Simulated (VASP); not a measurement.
# Mn (P6_3/mmc) in VASP: single point with BLYP

Aim: the single point of Mn with BLYP.

Program: VASP 6.6.1. These are calculated values, not measurements. Logs are shortened: lines on timing, memory, paths and dates and some standing lists are left out, and cuts for length are marked.

## (1) The cell of the first run

The structure is hexagonal, space group P6_3/mmc (No. 194). Conventional cell: a = 2.514 Å, b = 2.514 Å, c = 4.055 Å, α = 90.00°, β = 90.00°, γ = 120.00°. Within 3.3 Å of Mn (site symmetry -6m2) lie 12 Mn at 2.49 to 2.51 Å.

This isn't the form of Mn at room conditions, which is a 58-atom cubic cell.

## (2) Single point, BLYP, collinear spin, ferromagnetic start

Contents of INCAR:

```
SYSTEM = Mn
PREC = Accurate
ENCUT = 520
EDIFF = 1E-7
ISMEAR = -1
SIGMA = 0.05
LREAL = .False.
LASPH = .True.
NELM = 150
ALGO = Normal
ISIF = 2
LWAVE = .False.
LCHARG = .False.
ISPIN = 2
MAGMOM = 3 3
LORBIT = 11
LMAXMIX = 4
GGA = B5
ALDAX = 1.0
AGGAX = 1.0
AGGAC = 1.0
ALDAC = 0.0
NBANDS = 24
```

Contents of KPOINTS:

```
Automatic mesh
0
Gamma
  23 23 13
  0 0 0
```

Contents of POSCAR:

```
Mn
1.0
    2.5137495523      0.0000000000      0.0000000000
   -1.2568747761      2.1769709710      0.0000000000
    0.0000000000      0.0000000000      4.0551386205
Mn
2
Direct
    0.3333333333      0.6666666667      0.2500000000
    0.6666666667      0.3333333333      0.7500000000
```

Potentials or basis: VASP PAW PBE potentials, release 64 (Mn_pv).

Run with:

```sh
cat potpaw_PBE.64/Mn_pv/POTCAR > POTCAR
mpirun -np 1 vasp_std > vasp.out
```

OUTCAR:

```text
SYSTEM = Mn
   PREC = Accurate
   ENCUT = 520
   EDIFF = 1E-7
   ISMEAR = -1
   LREAL = .False.
   LASPH = .True.
   NELM = 150
   ISIF = 2
   ISPIN = 2
   LORBIT = 11
   GGA = B5

 ion  position               nearest neighbor table
   1  0.333  0.667  0.250-   2 2.49   2 2.49   2 2.49   2 2.49   2 2.49   2 2.49
   2  0.667  0.333  0.750-   1 2.49   1 2.49   1 2.49   1 2.49   1 2.49   1 2.49

  LATTYP: Found a hexagonal cell.
 ALAT       =     2.5137495523
 C/A-ratio  =     1.6131832293

  Lattice vectors:

 A1 = (   2.5137495523,   0.0000000000,   0.0000000000)
 A2 = (  -1.2568747761,   2.1769709710,   0.0000000000)
 A3 = (   0.0000000000,   0.0000000000,   4.0551386205)

Analysis of symmetry for initial positions (statically):
=====================================================================
 Subroutine PRICEL returns:
 Original cell was already a primitive cell.

 Routine SETGRP: Setting up the symmetry group for a
 hexagonal supercell.

 Subroutine GETGRP returns: Found 24 space group operations
 (whereof 12 operations were pure point group operations)
 out of a pool of 24 trial point group operations.

The static configuration has the point symmetry D_3d.
 The point group associated with its full space group is D_6h.

Analysis of symmetry for dynamics (positions and initial velocities):
=====================================================================
 Subroutine PRICEL returns:
 Original cell was already a primitive cell.

 Routine SETGRP: Setting up the symmetry group for a
 hexagonal supercell.

 Subroutine GETGRP returns: Found 24 space group operations
 (whereof 12 operations were pure point group operations)
 out of a pool of 24 trial point group operations.

The dynamic configuration has the point symmetry D_3d.
 The point group associated with its full space group is D_6h.

Analysis of structural, dynamic, and magnetic symmetry:
=====================================================================
 Subroutine PRICEL returns:
 Original cell was already a primitive cell.

 Routine SETGRP: Setting up the symmetry group for a
 hexagonal supercell.

 Subroutine GETGRP returns: Found 24 space group operations
 (whereof 12 operations were pure point group operations)
 out of a pool of 24 trial point group operations.

The overall configuration has the point symmetry D_3d.
 The point group associated with its full space group is D_6h.

 Subroutine INISYM returns: Found 24 space group operations
 (whereof 12 operations are pure point group operations),
 and found     1 'primitive' translations

----------------------------------------------------------------------------------------

                                     Primitive cell

  volume of cell :      22.1912

  direct lattice vectors                    reciprocal lattice vectors
     2.513749552  0.000000000  0.000000000     0.397812105  0.229676926  0.000000000
    -1.256874776  2.176970971  0.000000000     0.000000000  0.459353851  0.000000000
     0.000000000  0.000000000  4.055138621     0.000000000  0.000000000  0.246600694

  length of vectors
     2.513749552  2.513749552  4.055138621     0.459353851  0.459353851  0.246600694

  position of ions in fractional coordinates (direct lattice)
     0.333333333  0.666666667  0.250000000
     0.666666667  0.333333333  0.750000000

  ion indices of the primitive-cell ions
   primitive index   ion index
                 1           1
                 2           2

----------------------------------------------------------------------------------------

 KPOINTS: Automatic mesh

Automatic generation of k-mesh.
 Grid dimensions read from file:
 generate k-points for:   23   23   13

 Generating k-lattice:

  Cartesian coordinates                     Fractional coordinates (reciprocal lattice)
     0.017296178  0.009985953  0.000000000     0.043478261 -0.000000000  0.000000000
     0.000000000  0.019971907  0.000000000     0.000000000  0.043478261  0.000000000
     0.000000000  0.000000000  0.018969284     0.000000000  0.000000000  0.076923077

  Length of vectors
     0.019971907  0.019971907  0.018969284

  Shift w.r.t. Gamma in fractional coordinates (k-lattice)
     0.000000000  0.000000000  0.000000000

 Subroutine IBZKPT returns following result:
 ===========================================

 Found    392 irreducible k-points:

 Following reciprocal coordinates:
            Coordinates               Weight
  0.000000  0.000000  0.000000      1.000000
  0.043478  0.000000  0.000000      6.000000
  0.086957  0.000000  0.000000      6.000000
  0.130435  0.000000  0.000000      6.000000
  0.173913 -0.000000  0.000000      6.000000
  0.217391  0.000000  0.000000      6.000000
[... 16 lines left out ...]
  0.478261  0.043478  0.000000      6.000000
  0.086957  0.086957  0.000000      6.000000
 [... further k-points ...]
   k-points           NKPTS =    392   k-points in BZ     NKDIM =    392   number of bands    NBANDS=     24
   number of dos      NEDOS =    301   number of ions     NIONS =      2
   total plane-waves  NPLWV =  12000
   dimension x,y,z NGX =    20 NGY =   20 NGZ =   30
   dimension x,y,z NGXF=    40 NGYF=   40 NGZF=   60
   ions per type =               2
   NGX,Y,Z   is equivalent  to a cutoff of  13.23, 13.23, 12.30 a.u.
   NGXF,Y,Z  is equivalent  to a cutoff of  26.45, 26.45, 24.60 a.u.
 SYSTEM =  Mn
   PREC   = accura    normal or accurate (medium, high low for compatibility)
   ISTART =      0    job   : 0-new  1-cont  2-samecut
   ICHARG =      2    charge: 1-file 2-atom 10-const
   ISPIN  =      2    spin polarized calculation?
   LNONCOLLINEAR =      F non collinear calculations
   LSORBIT =      F    spin-orbit coupling
   LASPH  =      T    aspherical Exc in radial PAW
   ENCUT  =  520.0 eV  38.22 Ry    6.18 a.u.   4.67  4.67  7.54*2*pi/ulx,y,z
   NELM   =    150;   NELMIN=  2; NELMDL= -5     # of ELM steps
   EDIFF  = 0.1E-06   stopping-criterion for ELM
   LREAL  =      F    real-space projection
   EDIFFG = 0.1E-05   stopping-criterion for IOM
   NSW    =      0    number of steps for IOM
   IBRION =     -1    ionic relax: 0-MD 1-quasi-New 2-CG
   NFREE  =      0    steps in history (QN), initial steepest desc. (CG)
   ISIF   =      2    stress and relaxation
   ISYM   =      2    0-nonsym 1-usesym 2-fastsym
   POTIM  = 0.5000    time-step for ionic-motion
   TEBEG  =    0.0;   TEEND  =   0.0 temperature during run
   PSTRESS=    0.0 pullay stress
   NELECT =      26.0000    total number of electrons
   NUPDOWN=      -1.0000    fix difference up-down
   EMIN   =  10.00;   EMAX   =-10.00  energy-range for DOS
   EFERMI =   0.00;   METHOD = LEGACY
   ISMEAR =    -1;   SIGMA  =   0.05  broadening in eV -4-tet -1-fermi 0-gaus
   EFERMI_NEDOS =   21; number of points for ismear=-14 and -15
   IALGO  =     38    algorithm
   IMIX   =      4    mixing-type and parameters
     AMIX     =   0.40;   BMIX     =  1.00
     AMIX_MAG =   1.60;   BMIX_MAG =  1.00
  volume/ion in A,a.u.               =      11.10        74.88
  Fermi-wavevector in a.u.,A,eV,Ry     =   1.725861  3.261405 40.526264  2.978596
  Thomas-Fermi vector in A             =   2.801282
   LORBIT       =     11    0 simple, 1 ext, 2 COOP (PROOUT), +10 PAW based schemes
   GGA     = B5    functional components
   LHFCALC =     F    Hartree Fock is set to
   AEXX    =    0.0000 exact exchange contribution
   IVDW    =     0    specifies the selected vdW correction
   LEPSILON=     F    determine dielectric tensor
   LRPA    =     F    only Hartree local field effects (RPA)
 spin polarized calculation
  energy-cutoff  :      520.00
  volume of cell :       22.19
 maximum number of plane-waves:       612
 NGX is ok and might be reduce to    20

 number of electron      26.0000027 magnetization       0.0001930

 number of electron      26.0000027 magnetization      -0.0000201

 Free energy of the ion-electron system (eV)
  ---------------------------------------------------
  ext. energy  EPLUGINS =         0.00000000
  ---------------------------------------------------
  free energy    TOTEN  =       -15.56397900 eV

  energy without entropy =      -15.53997957  energy(sigma->0) =      -15.55197928

 E-fermi :  10.3980     XC(G=0): -13.2423

 val. band max:       10.3973889118   @ k =   0.1304   0.1304   0.1538
 cond. band min:      10.3989352144   @ k =   0.1739   0.0435   0.1538
 fundamental gap:      0.0015463026
 Fermi energy:        10.3979777499

 spin component 1

 k-point     1 :       0.0000    0.0000    0.0000
  band No.  band energies     occupation
      1     -37.6510      1.00000
      2     -37.0513      1.00000
      3     -37.0513      1.00000
      4     -36.9533      1.00000
      5     -36.9533      1.00000
      6     -36.9390      1.00000
[... 16 lines left out ...]
     23      36.1601      0.00000
     24      36.1601      0.00000
[... 598 lines left out ...]
      2     -37.1496      1.00000
      3     -37.1047      1.00000
      4     -37.0441      1.00000
      5     -36.9747      1.00000
      6     -36.9592      1.00000
[... 16 lines left out ...]
     23      34.5840      0.00000
     24      34.6231      0.00000

 [... further k-points ...]

 spin component 2

 k-point     1 :       0.0000    0.0000    0.0000
  band No.  band energies     occupation
      1     -37.6511      1.00000
      2     -37.0513      1.00000
      3     -37.0513      1.00000
      4     -36.9533      1.00000
      5     -36.9533      1.00000
      6     -36.9390      1.00000
[... 16 lines left out ...]
     23      36.1601      0.00000
     24      36.1601      0.00000
[... 598 lines left out ...]
      2     -37.1496      1.00000
      3     -37.1047      1.00000
      4     -37.0441      1.00000
      5     -36.9747      1.00000
      6     -36.9592      1.00000
[... 16 lines left out ...]
     23      34.5840      0.00000
     24      34.6231      0.00000

 [... further k-points ...]

------------------------ aborting loop because EDIFF is reached ----------------------------------------

  FORCE on cell =-STRESS in cart. coord.  units (eV):
  Direction    XX          YY          ZZ          XY          YZ          ZX
  --------------------------------------------------------------------------------------
  -------------------------------------------------------------------------------------
  Total        0.0235644      0.0235644     -0.0181103      0.0000000      0.0000000      0.0000000
  in kB        1.7013215      1.7013215     -1.3075397      0.0000000      0.0000000      0.0000000
  external PRESSURE =       0.6983677 kB  Pullay stress =       0.0000000 kB

 VOLUME and BASIS-vectors are now :
 -----------------------------------------------------------------------------
  energy-cutoff  :      520.00
  volume of cell :       22.19
      direct lattice vectors                 reciprocal lattice vectors
     2.513749552  0.000000000  0.000000000     0.397812105  0.229676926  0.000000000
    -1.256874776  2.176970971  0.000000000     0.000000000  0.459353851  0.000000000
     0.000000000  0.000000000  4.055138621     0.000000000  0.000000000  0.246600694

 POSITION                                       TOTAL-FORCE (eV/Angst)
 -----------------------------------------------------------------------------------
     -0.00000      1.45131      1.01378         0.000000     -0.000000      0.000000
      1.25687      0.72566      3.04135        -0.000000      0.000000      0.000000
 -----------------------------------------------------------------------------------
    total drift:                                0.000000     -0.000000      0.000000

  FREE ENERGIE OF THE ION-ELECTRON SYSTEM (eV)
  ---------------------------------------------------
  free  energy   TOTEN  =       -15.5639789992 eV

  energy  without entropy=      -15.5399795678  energy(sigma->0) =      -15.55197928

 total charge

# of ion       s       p       d       tot
------------------------------------------
    1        0.412   6.369   5.190  11.971
    2        0.412   6.369   5.190  11.971
--------------------------------------------------
tot          0.825  12.738  10.379  23.942

 magnetization (x)

# of ion       s       p       d       tot
------------------------------------------
    1        0.000  -0.000  -0.000  -0.000
    2        0.000  -0.000  -0.000  -0.000
--------------------------------------------------
tot          0.000  -0.000  -0.000  -0.000
```

Wall time 9.6 min (1 thread of Intel Xeon 8481C, shared host); peak memory 0.37 GiB.

Results:

```yaml
Free_energy: -15.5640 eV
Pressure: 0.1 GPa
Band_gap_on_the_k_mesh: zero (filled and empty bands overlap)
Net_moment: 0.00 μB per cell
Valence_electrons_inside_the_program's_atomic_spheres: Mn 11.97
```

Caveat: the moments typed at the start vanished in this run; the PAW data sets were made with another functional, which shifts forces and pressure a little.
